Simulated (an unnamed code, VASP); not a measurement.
WSe2: VASP beside the unnamed code

```
W Se
1.0
     3.22721    0.00000    0.00000
    -1.61361    2.79485    0.00000
     0.00000    0.00000   24.05444
W Se
1 2
Direct
  0.00000 0.00000 0.52673
  0.33333 0.66667 0.59675
  0.33333 0.66667 0.45670
```

Alike in both runs: task single point; functional PBE; dispersion D3(BJ); k mesh 12 × 12 × 1; occupations gaussian, width 0.1 eV; no spin polarisation.

```csv
,VASP,unnamed code
version,VASP 6.6.1,unnamed code
potentials or method,"VASP PAW PBE potentials, release 64 (W_sv, Se), cutoff 400 eV","scalar-relativistic, plane waves, PAW"
valence electrons in the cell,26,46
```

|  | VASP | unnamed code | unnamed code less VASP |
| --- | --- | --- | --- |
| gap on the k mesh at the Fermi level (eV) | 1.64 | 1.63 | -0.002 |
| least direct gap on the mesh (eV) | 1.87 | 1.88 | +0.004 |
| rms of the force components (eV/Å) | 0.218 | 0.193 | -0.0257 |

Atom by atom the forces differ by 0.026 eV/Å (rms over components). VASP's potentials hold 26 valence electrons a cell and the unnamed code's 46, so a difference there can come from the potentials and not from the codes.

Spin-orbit coupling is off throughout.

Run times:

|  | VASP | unnamed code |
| --- | --- | --- |
| wall time | not given | 16 s |
| run on | 1 core | 1 thread |
| processor | Intel Xeon 8259CL | Arm Neoverse V1 |
| launch command | `mpirun -np 1 vasp_std > vasp.out` | `dft run input.yaml --threads 1 --pin off --max-ram 3072MiB --backend cpu --events-out ev --progress --plain --runs-dir out` |

Each time is that of a single run on a host shared with other jobs, which can slow it. A time includes anything else that the run computed. The unnamed code was a development build.
